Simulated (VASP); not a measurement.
# Li (P2_13) in VASP: relaxation of cell and atoms with r2SCAN

Aim: the relaxation of cell and atoms of Li with r2SCAN.

Everything below comes from runs of VASP 6.6.1. Logs are shortened: lines on timing, memory, paths and dates and some standing lists are left out, and cuts for length are marked.

### 1 The cell of the first run

It takes space group P2_13 (No. 198, cubic). Conventional cell: a = 4.454 Å, b = 4.454 Å, c = 4.454 Å, α = 90.00°, β = 90.00°, γ = 90.00°. Within 3.6 Å of Li (site symmetry 3) lie 6 Li at 2.73 Å.

### 2 Relaxation of cell and atoms, r2SCAN

POSCAR

```
Li
1.0
    4.4544403300      0.0000000000      0.0000000000
    0.0000000000      4.4544403300      0.0000000000
    0.0000000000      0.0000000000      4.4544403300
Li
4
Direct
    0.8745680000      0.1254320000      0.6254320000
    0.3745680000      0.3745680000      0.3745680000
    0.1254320000      0.6254320000      0.8745680000
    0.6254320000      0.8745680000      0.1254320000
```

INCAR.step1

```
SYSTEM = Li
ALGO = All
EDIFF = 1E-5
EDIFFG = -0.005
ENCUT = 1100
GGA = PE
GGA_COMPAT = .False.
IBRION = 2
ISEARCH = 1
ISIF = 3
ISMEAR = 1
KPAR = 4
LASPH = .True.
LCHARG = .False.
LREAL = .False.
LWAVE = .True.
NELM = 300
NELMIN = 4
NSW = 100
PREC = Accurate
SIGMA = 0.05
```

INCAR.step2

```
SYSTEM = Li
ALGO = All
EDIFF = 1E-7
EDIFFG = -0.05
ENCUT = 1100
GGA_COMPAT = .False.
IBRION = 2
ISEARCH = 1
ISIF = 3
ISMEAR = 1
ISTART = 1
KPAR = 4
LASPH = .True.
LCHARG = .False.
LMIXTAU = .True.
LREAL = .False.
LWAVE = .False.
METAGGA = R2SCAN
NELM = 300
NELMIN = 4
NSW = 80
PREC = Accurate
SIGMA = 0.05
```

KPOINTS

```
k-points
0
Gamma
  5 5 5
  0 0 0
```

Potentials or basis: VASP PAW PBE potentials, release 64 (Li_sv).

Run with:

```sh
cat potpaw_PBE.64/Li_sv/POTCAR > POTCAR
cp INCAR.step1 INCAR
mpirun -np 4 vasp_std > vasp.out
cp INCAR.step2 INCAR
mpirun -np 4 vasp_std > vasp.out
```

OUTCAR:

```text
SYSTEM = Li
   EDIFF = 1E-7
   EDIFFG = -0.05
   ENCUT = 1100
   IBRION = 2
   ISIF = 3
   ISMEAR = 1
   ISTART = 1
   LASPH = .True.
   LREAL = .False.
   METAGGA = R2SCAN
   NELM = 300
   NELMIN = 4
   NSW = 80
   PREC = Accurate

 ion  position               nearest neighbor table
   1  0.875  0.125  0.625-
   2  0.375  0.375  0.375-
   3  0.125  0.625  0.875-
   4  0.625  0.875  0.125-

  LATTYP: Found a simple cubic cell.
 ALAT       =     4.4544403300

  Lattice vectors:

 A1 = (   4.4544403300,   0.0000000000,   0.0000000000)
 A2 = (   0.0000000000,   4.4544403300,   0.0000000000)
 A3 = (   0.0000000000,   0.0000000000,   4.4544403300)

Analysis of symmetry for initial positions (statically):
=====================================================================
 Subroutine PRICEL returns:
 Original cell was already a primitive cell.

 Routine SETGRP: Setting up the symmetry group for a
 simple cubic supercell.

 Subroutine GETGRP returns: Found 12 space group operations
 (whereof  3 operations were pure point group operations)
 out of a pool of 48 trial point group operations.

The static configuration has the point symmetry C_3 .
 The point group associated with its full space group is T   .

Analysis of symmetry for dynamics (positions and initial velocities):
=====================================================================
 Subroutine PRICEL returns:
 Original cell was already a primitive cell.

 Routine SETGRP: Setting up the symmetry group for a
 simple cubic supercell.

 Subroutine GETGRP returns: Found 12 space group operations
 (whereof  3 operations were pure point group operations)
 out of a pool of 48 trial point group operations.

The dynamic configuration has the point symmetry C_3 .
 The point group associated with its full space group is T   .

 Subroutine INISYM returns: Found 12 space group operations
 (whereof  3 operations are pure point group operations),
 and found     1 'primitive' translations

----------------------------------------------------------------------------------------

                                     Primitive cell

  volume of cell :      88.3852

  direct lattice vectors                    reciprocal lattice vectors
     4.454440330  0.000000000  0.000000000     0.224495094  0.000000000  0.000000000
     0.000000000  4.454440330  0.000000000     0.000000000  0.224495094  0.000000000
     0.000000000  0.000000000  4.454440330     0.000000000  0.000000000  0.224495094

  length of vectors
     4.454440330  4.454440330  4.454440330     0.224495094  0.224495094  0.224495094

  position of ions in fractional coordinates (direct lattice)
     0.874568000  0.125432000  0.625432000
     0.374568000  0.374568000  0.374568000
     0.125432000  0.625432000  0.874568000
     0.625432000  0.874568000  0.125432000

  ion indices of the primitive-cell ions
   primitive index   ion index
                 1           1
                 2           2
                 3           3
                 4           4

----------------------------------------------------------------------------------------

 KPOINTS: k-points

Automatic generation of k-mesh.
 Grid dimensions read from file:
 generate k-points for:    5    5    5

 Generating k-lattice:

  Cartesian coordinates                     Fractional coordinates (reciprocal lattice)
     0.044899019  0.000000000  0.000000000     0.200000000  0.000000000  0.000000000
     0.000000000  0.044899019  0.000000000     0.000000000  0.200000000  0.000000000
     0.000000000  0.000000000  0.044899019     0.000000000  0.000000000  0.200000000

  Length of vectors
     0.044899019  0.044899019  0.044899019

  Shift w.r.t. Gamma in fractional coordinates (k-lattice)
     0.000000000  0.000000000  0.000000000

 Subroutine IBZKPT returns following result:
 ===========================================

 Found     11 irreducible k-points:

 Following reciprocal coordinates:
            Coordinates               Weight
  0.000000  0.000000  0.000000      1.000000
  0.200000  0.000000  0.000000      6.000000
  0.400000  0.000000  0.000000      6.000000
  0.200000  0.200000  0.000000     12.000000
  0.400000  0.200000  0.000000     12.000000
 -0.200000  0.400000  0.000000     12.000000
  0.400000  0.400000  0.000000     12.000000
  0.200000  0.200000  0.200000      8.000000
  0.400000  0.200000  0.200000     24.000000
  0.400000  0.400000  0.200000     24.000000
  0.400000  0.400000  0.400000      8.000000
   k-points           NKPTS =     11   k-points in BZ     NKDIM =     11   number of bands    NBANDS=     10
   number of dos      NEDOS =    301   number of ions     NIONS =      4
   total plane-waves  NPLWV = 110592
   dimension x,y,z NGX =    48 NGY =   48 NGZ =   48
   dimension x,y,z NGXF=    96 NGYF=   96 NGZF=   96
   ions per type =               4
   NGX,Y,Z   is equivalent  to a cutoff of  17.91, 17.91, 17.91 a.u.
   NGXF,Y,Z  is equivalent  to a cutoff of  35.83, 35.83, 35.83 a.u.
 SYSTEM =  Li
   PREC   = accura    normal or accurate (medium, high low for compatibility)
   ISTART =      1    job   : 0-new  1-cont  2-samecut
   ICHARG =      0    charge: 1-file 2-atom 10-const
   ISPIN  =      1    spin polarized calculation?
   LNONCOLLINEAR =      F non collinear calculations
   LSORBIT =      F    spin-orbit coupling
   LASPH  =      T    aspherical Exc in radial PAW
   ENCUT  = 1100.0 eV  80.85 Ry    8.99 a.u.  12.05 12.05 12.05*2*pi/ulx,y,z
   NELM   =    300;   NELMIN=  4; NELMDL=  0     # of ELM steps
   EDIFF  = 0.1E-06   stopping-criterion for ELM
   LREAL  =      F    real-space projection
   EDIFFG = -.5E-01   stopping-criterion for IOM
   NSW    =     80    number of steps for IOM
   IBRION =      2    ionic relax: 0-MD 1-quasi-New 2-CG
   NFREE  =      1    steps in history (QN), initial steepest desc. (CG)
   ISIF   =      3    stress and relaxation
   ISYM   =      2    0-nonsym 1-usesym 2-fastsym
   POTIM  = 0.5000    time-step for ionic-motion
   TEBEG  =    0.0;   TEEND  =   0.0 temperature during run
   PSTRESS=    0.0 pullay stress
   NELECT =      12.0000    total number of electrons
   NUPDOWN=      -1.0000    fix difference up-down
   EMIN   =  10.00;   EMAX   =-10.00  energy-range for DOS
   EFERMI =   0.00;   METHOD = LEGACY
   ISMEAR =     1;   SIGMA  =   0.05  broadening in eV -4-tet -1-fermi 0-gaus
   EFERMI_NEDOS =   21; number of points for ismear=-14 and -15
   IALGO  =     58    algorithm
   IMIX   =      4    mixing-type and parameters
     AMIX     =   0.40;   BMIX     =  1.00
     AMIX_MAG =   1.60;   BMIX_MAG =  1.00
  volume/ion in A,a.u.               =      22.10       149.11
  Fermi-wavevector in a.u.,A,eV,Ry     =   0.841412  1.590038  9.632576  0.707974
  Thomas-Fermi vector in A             =   1.955952
   LORBIT       =      0    0 simple, 1 ext, 2 COOP (PROOUT), +10 PAW based schemes
   METAGGA = R2SCAN    functional components
   LHFCALC =     F    Hartree Fock is set to
   AEXX    =    0.0000 exact exchange contribution
   IVDW    =     0    specifies the selected vdW correction
   LEPSILON=     F    determine dielectric tensor
   LRPA    =     F    only Hartree local field effects (RPA)
 conjugate gradient relaxation of ions
 non-spin polarized calculation
 Methfessel and Paxton  Order N= 1 SIGMA  =   0.05
  energy-cutoff  :     1100.00
  volume of cell :       88.39
 maximum number of plane-waves:      7355
   NGX = 25   NGY = 25   NGZ = 25

 number of electron      12.0000010 magnetization

 Free energy of the ion-electron system (eV)
  ---------------------------------------------------
  ext. energy  EPLUGINS =         0.00000000
  ---------------------------------------------------
  free energy    TOTEN  =        -8.43846459 eV

  energy without entropy =       -8.43599879  energy(sigma->0) =       -8.43764266

 E-fermi :   0.6084     XC(G=0):  -7.2217

 val. band max:        0.6002227095   @ k =   0.4000   0.4000   0.2000
 cond. band min:       0.7250987063   @ k =   0.2000   0.2000   0.0000
 fundamental gap:      0.1248759968
 Fermi energy:         0.6083894020

 k-point     1 :       0.0000    0.0000    0.0000
  band No.  band energies     occupation
      1     -48.1972      2.00000
      2     -48.1551      2.00000
      3     -48.1551      2.00000
      4     -48.1551      2.00000
      5      -3.3301      2.00000
      6       2.9819      0.00000
      7       2.9819      0.00000
      8       2.9828      0.00000
      9       3.0558      0.00000
     10       3.0558      0.00000

 k-point     2 :       0.2000    0.0000    0.0000
  band No.  band energies     occupation
      1     -48.1942      2.00000
      2     -48.1635      2.00000
      3     -48.1542      2.00000
      4     -48.1507      2.00000
      5      -3.0787      2.00000
      6       0.7494     -0.00047
      7       2.9963      0.00000
      8       3.0669      0.00000
      9       3.3460      0.00000
     10       3.3862      0.00000

 k-point     3 :       0.4000    0.0000    0.0000
  band No.  band energies     occupation
      1     -48.1858      2.00000
      2     -48.1746      2.00000
      3     -48.1520      2.00000
      4     -48.1502      2.00000
      5      -2.3204      2.00000
      6      -1.0458      2.00000
      7       3.1727      0.00000
      8       3.2117      0.00000
      9       4.1004      0.00000
     10       4.1061      0.00000

 k-point     4 :       0.2000    0.2000    0.0000
  band No.  band energies     occupation
      1     -48.1913      2.00000
      2     -48.1660      2.00000
      3     -48.1552      2.00000
      4     -48.1500      2.00000
      5      -2.8282      2.00000
      6       0.7251     -0.00457
      7       1.3078     -0.00000
      8       3.1579      0.00000
      9       3.4029      0.00000
     10       4.5870      0.00000

 k-point     5 :       0.4000    0.2000    0.0000
  band No.  band energies     occupation
      1     -48.1838      2.00000
      2     -48.1741      2.00000
      3     -48.1536      2.00000
      4     -48.1510      2.00000
      5      -2.0746      2.00000
      6      -0.8192      2.00000
      7       1.7745      0.00000
      8       2.7119      0.00000
      9       3.9102      0.00000
     10       4.2985      0.00000

 k-point     6 :      -0.2000    0.4000    0.0000
  band No.  band energies     occupation
      1     -48.1838      2.00000
      2     -48.1741      2.00000
      3     -48.1536      2.00000
      4     -48.1510      2.00000
      5      -2.0745      2.00000
      6      -0.8192      2.00000
      7       1.7737      0.00000
      8       2.7112      0.00000
      9       3.9132      0.00000
     10       4.3012      0.00000

 k-point     7 :       0.4000    0.4000    0.0000
  band No.  band energies     occupation
      1     -48.1789      2.00000
      2     -48.1746      2.00000
      3     -48.1553      2.00000
      4     -48.1536      2.00000
      5      -1.3506      2.00000
      6      -0.4455      2.00000
      7       0.4447      2.00004
      8       1.3031     -0.00000
      9       4.4643      0.00000
     10       4.6491      0.00000

 k-point     8 :       0.2000    0.2000    0.2000
  band No.  band energies     occupation
      1     -48.1887      2.00000
      2     -48.1672      2.00000
      3     -48.1563      2.00000
      4     -48.1502      2.00000
      5      -2.5783      2.00000
      6       0.8344     -0.00000
      7       1.2059     -0.00000
      8       1.7347      0.00000
      9       3.9891      0.00000
     10       4.9419      0.00000

 k-point     9 :       0.4000    0.2000    0.2000
  band No.  band energies     occupation
      1     -48.1818      2.00000
      2     -48.1732      2.00000
      3     -48.1552      2.00000
      4     -48.1522      2.00000
      5      -1.8285      2.00000
      6      -0.5883      2.00000
      7       1.7318      0.00000
      8       2.0293      0.00000
      9       3.4149      0.00000
     10       3.7313      0.00000

 k-point    10 :       0.4000    0.4000    0.2000
  band No.  band energies     occupation
      1     -48.1770      2.00000
      2     -48.1730      2.00000
      3     -48.1572      2.00000
      4     -48.1552      2.00000
      5      -1.1047      2.00000
      6      -0.1911      2.00000
      7       0.6002      1.25239
      8       1.3879     -0.00000
      9       3.2351      0.00000
     10       4.0659      0.00000

 k-point    11 :       0.4000    0.4000    0.4000
  band No.  band energies     occupation
      1     -48.1722      2.00000
      2     -48.1698      2.00000
      3     -48.1610      2.00000
      4     -48.1593      2.00000
      5      -0.3954      2.00000
      6       0.3764      2.00000
      7       0.7720     -0.00003
      8       1.1346     -0.00000
      9       2.7994      0.00000
     10       2.9052      0.00000

------------------------ aborting loop because EDIFF is reached ----------------------------------------

  FORCE on cell =-STRESS in cart. coord.  units (eV):
  Direction    XX          YY          ZZ          XY          YZ          ZX
  --------------------------------------------------------------------------------------
  -------------------------------------------------------------------------------------
  Total        0.1868924      0.1868924      0.1868924     -0.0000000      0.0000000      0.0000000
  in kB        3.3878383      3.3878383      3.3878383     -0.0000000      0.0000000      0.0000000
  external PRESSURE =       3.3878383 kB  Pullay stress =       0.0000000 kB

 VOLUME and BASIS-vectors are now :
 -----------------------------------------------------------------------------
  energy-cutoff  :     1100.00
  volume of cell :       88.39
      direct lattice vectors                 reciprocal lattice vectors
     4.454440330  0.000000000  0.000000000     0.224495094  0.000000000  0.000000000
     0.000000000  4.454440330  0.000000000     0.000000000  0.224495094  0.000000000
     0.000000000  0.000000000  4.454440330     0.000000000  0.000000000  0.224495094

 POSITION                                       TOTAL-FORCE (eV/Angst)
 -----------------------------------------------------------------------------------
      3.89571      0.55873      2.78595         0.002488     -0.002488     -0.002488
      1.66849      1.66849      1.66849         0.002488      0.002488      0.002488
      0.55873      2.78595      3.89571        -0.002488     -0.002488      0.002488
      2.78595      3.89571      0.55873        -0.002488      0.002488     -0.002488
 -----------------------------------------------------------------------------------
    total drift:                               -0.000000     -0.000000     -0.000000

  FREE ENERGIE OF THE ION-ELECTRON SYSTEM (eV)
  ---------------------------------------------------
  free  energy   TOTEN  =        -8.4384645929 eV

  energy  without entropy=       -8.4359987863  energy(sigma->0) =       -8.43764266

 reached required accuracy - stopping structural energy minimisation
```

Run time: 1.9 min. Hardware: 4 MPI ranks of Intel Xeon Platinum 8488C (Sapphire Rapids), shared host; peak memory 0.34 GiB.

What came out:

* Free energy: -8.4385 eV
* Pressure after relaxing: 0.3 GPa
* Largest force after relaxing: 0.004 eV/Å
* Band gap on the k mesh: zero (bands 6 and 7 overlap by 2.54 eV)

Forces in eV/Å, atoms in the order of the input:
```
Li   0.002 -0.002 -0.002
Li   0.002  0.002  0.002
Li  -0.002 -0.002  0.002
Li  -0.002  0.002 -0.002
```

Final structure:
```
Li
1.0
     4.45444    0.00000    0.00000
     0.00000    4.45444    0.00000
     0.00000    0.00000    4.45444
Li
4
Direct
  0.87457 0.12543 0.62543
  0.37457 0.37457 0.37457
  0.12543 0.62543 0.87457
  0.62543 0.87457 0.12543
```

Levels at points of the mesh, in eV from the Fermi level:
| k point | band 3 | band 4 | band 5 | band 6 | band 7 | band 8 | band 9 | band 10 |
| --- | --- | --- | --- | --- | --- | --- | --- | --- |
| (0.00, 0.00, 0.00) | -48.76 | -48.76 | -3.94 | 2.37 | 2.37 | 2.37 | 2.45 | 2.45 |

Caveat: the relaxation stopped at its first step, so nothing moved; the PAW data sets were made with another functional, which shifts forces and pressure a little.

The gap in the log of VASP goes by the Fermi energy; the results here count the filled bands.